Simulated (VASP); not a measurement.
Here is a VASP 6.6.1 calculation.

POSCAR

```
Ta4C3
1.0
    4.0708099136      0.0000000000      0.0000000000
    0.0000000000      4.0708099136      0.0000000000
    0.0000000000      0.0000000000      4.7787768550
Ta C
4 3
Direct
    0.0000000000      0.5000000000      0.5000000000
    0.5000000000      0.0000000000      0.5000000000
    0.5000000000      0.5000000000      0.0000000000
    0.0000000000      0.0000000000      0.0000000000
    0.5000000000      0.0000000000      0.0000000000
    0.0000000000      0.5000000000      0.0000000000
    0.0000000000      0.0000000000      0.5000000000
```

File INCAR.step1:

```
SYSTEM = Ta4C3
ALGO = Normal
EDIFF = 1E-4
ENCUT = 520
GGA = PE
ISMEAR = 0
LASPH = .True.
LCHARG = .False.
LREAL = .False.
LWAVE = .True.
NBANDS = 37
NELM = 80
PREC = Accurate
SIGMA = 0.15
```

The input INCAR.step2:

```
SYSTEM = Ta4C3
ALGO = Normal
EDIFF = 1E-6
ENCUT = 520
ISIF = 2
ISMEAR = 0
ISTART = 1
LASPH = .True.
LCHARG = .False.
LMIXTAU = .True.
LREAL = .False.
LWAVE = .False.
METAGGA = R2SCAN
NBANDS = 37
NELM = 80
PREC = Accurate
SIGMA = 0.15
```

KPOINTS

```
k-points
0
Gamma
  10 10 10
  0 0 0
```

Potentials or basis: VASP PAW PBE potentials, release 64 (Ta_pv, C).

Launch:

```bash
$ cat potpaw_PBE.64/Ta_pv/POTCAR potpaw_PBE.64/C/POTCAR > POTCAR
$ cp INCAR.step1 INCAR
$ mpirun -np 1 vasp_std > vasp.out
$ cp INCAR.step2 INCAR
$ mpirun -np 1 vasp_std > vasp.out
```

Estimate the pressure.

51.9 GPa.

Predict the band gap on the k mesh.

zero (bands 28 and 29 overlap by 1.49 eV).

Stress tensor (GPa, compression positive):
```
 85.10   0.00   0.00
  0.00  85.10   0.00
  0.00   0.00 -14.43
```

Caveat: the cell differs from its parent crystal (strain -0.080 along x and y, +0.080 along z); the stress differs along the axes, from -14 to 85 GPa; the PAW data sets were made with another functional, which shifts forces and pressure a little; spin-orbit coupling is left out, which moves the levels of the heavy elements.

Time and hardware: the r2SCAN single point behind this (7 atoms in its input) took 24 min of wall time on one MPI rank of Intel Xeon 8259CL. The host was shared with other jobs.
